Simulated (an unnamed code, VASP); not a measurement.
## HPt6: VASP beside the unnamed code

File INCAR:

```
ALGO = Normal ; DIPOL = 0.5 0.5 0.306
EDIFF = 1E-6 ; ENCUT = 520
GGA = PE ; IDIPOL = 3
ISIF = 2 ; ISMEAR = 0
LASPH = T ; LCHARG = T
LDIPOL = T ; LELF = T
LREAL = F ; LVACPOTAV = T
LVHAR = T ; LWAVE = F
NBANDS = 74 ; NELM = 100
PREC = Accurate ; SIGMA = 0.1
```

File KPOINTS:

```
k-points
0
Gamma
  6 6 1
```

File POSCAR:

```
HPt6
1.0
    5.6145835605      0.0000000000      0.0000000000
   -2.8072917802      4.8623719950      0.0000000000
    0.0000000000      0.0000000000     22.6197373747
Pt H
12 2
Direct
    0.3333333333      0.1666666667      0.1768367127
    0.3333333333      0.6666666667      0.1768367127
    0.8333333333      0.1666666667      0.1768367127
    0.8333333333      0.6666666667      0.1768367127
    0.1666666667      0.3333333333      0.2789580515
    0.1666666667      0.8333333333      0.2789580515
    0.6666666667      0.3333333333      0.2789580515
    0.6666666667      0.8333333333      0.2789580515
    0.0000000000      0.0000000000      0.3810715055
    0.0000000000      0.5000000000      0.3810715055
    0.5000000000      0.0000000000      0.3810715055
    0.5000000000      0.5000000000      0.3810715055
    0.2114385736      0.4228771471      0.4717003207
    0.2885614264      0.5771228529      0.4717003207
```

Input for the unnamed code:

```yaml
crystal:
  lattice:
    - [5.6145835605, 0.0, 0.0]
    - [-2.8072917802, 4.862371995, 0.0]
    - [0.0, 0.0, 22.6197373747]
  atoms:
    - { symbol: Pt, position: [0.3333333333, 0.1666666667, 0.1768367127] }
    - { symbol: Pt, position: [0.3333333333, 0.6666666667, 0.1768367127] }
    - { symbol: Pt, position: [0.8333333333, 0.1666666667, 0.1768367127] }
    - { symbol: Pt, position: [0.8333333333, 0.6666666667, 0.1768367127] }
    - { symbol: Pt, position: [0.1666666667, 0.3333333333, 0.2789580515] }
    - { symbol: Pt, position: [0.1666666667, 0.8333333333, 0.2789580515] }
    - { symbol: Pt, position: [0.6666666667, 0.3333333333, 0.2789580515] }
    - { symbol: Pt, position: [0.6666666667, 0.8333333333, 0.2789580515] }
    - { symbol: Pt, position: [0.0, 0.0, 0.3810715055] }
    - { symbol: Pt, position: [0.0, 0.5, 0.3810715055] }
    - { symbol: Pt, position: [0.5, 0.0, 0.3810715055] }
    - { symbol: Pt, position: [0.5, 0.5, 0.3810715055] }
    - { symbol: H, position: [0.2114385736, 0.4228771471, 0.4717003207] }
    - { symbol: H, position: [0.2885614264, 0.5771228529, 0.4717003207] }
basis:
  ecutwfc: 420
kpoints:
  mp_grid: { grid: [6, 6, 1] }
hamiltonian:
  xc: pbe
scf:
  occupations: { method: gaussian, width: 0.1 }
output:
  forces: true
  eigenvalues: true
efield:
  axis: 3
  dipole_correction: true
  ramp_width: 0.04
```

Alike in both runs: task single point; functional PBE; k mesh 6 × 6 × 1; occupations gaussian, width 0.1 eV; no spin polarisation.

|  | VASP | unnamed code |
| --- | --- | --- |
| version | VASP 6.6.1 | unnamed code |
| potentials or method | VASP PAW PBE potentials, release 64 (Pt, H) | scalar-relativistic, plane waves, PAW |
| plane-wave cutoff (eV) | 520 | 420 |
| valence electrons in the cell | 122 | 218 |

|  | VASP | unnamed code | unnamed code less VASP |
| --- | --- | --- | --- |
| gap on the k mesh at the Fermi level (eV) | none | none | - |
| rms of the force components (eV/Å) | 0.174 | 0.175 | +0.0010 |
| work function, face that differs most (eV) | 5.26 | 5.26 | +0.001 |

Atom by atom the forces differ by 0.009 eV/Å (rms over components). A gap of «none» marks a metal or a gap that the smearing closes. VASP's potentials hold 122 valence electrons a cell and the unnamed code's 218, so a difference there can come from the potentials and not from the codes.

Spin-orbit coupling is off throughout.

Run times:

|  | VASP | unnamed code |
| --- | --- | --- |
| wall time | not given | 27 s |
| run on | 1 core | 4 threads |
| processor | Intel Xeon 8259CL | Arm Neoverse V1 |
| launch command | `mpirun -np 1 vasp_std > vasp.out` | `dft run input.yaml --threads 4 --pin off --max-ram 12288MiB --backend cpu --events-out ev --progress --plain --runs-dir out` |

Each time is that of a single run on a host shared with other jobs, which can slow it. A run may also have computed things that aren't shown. The unnamed code was a development build. These times show the scale of the cost.
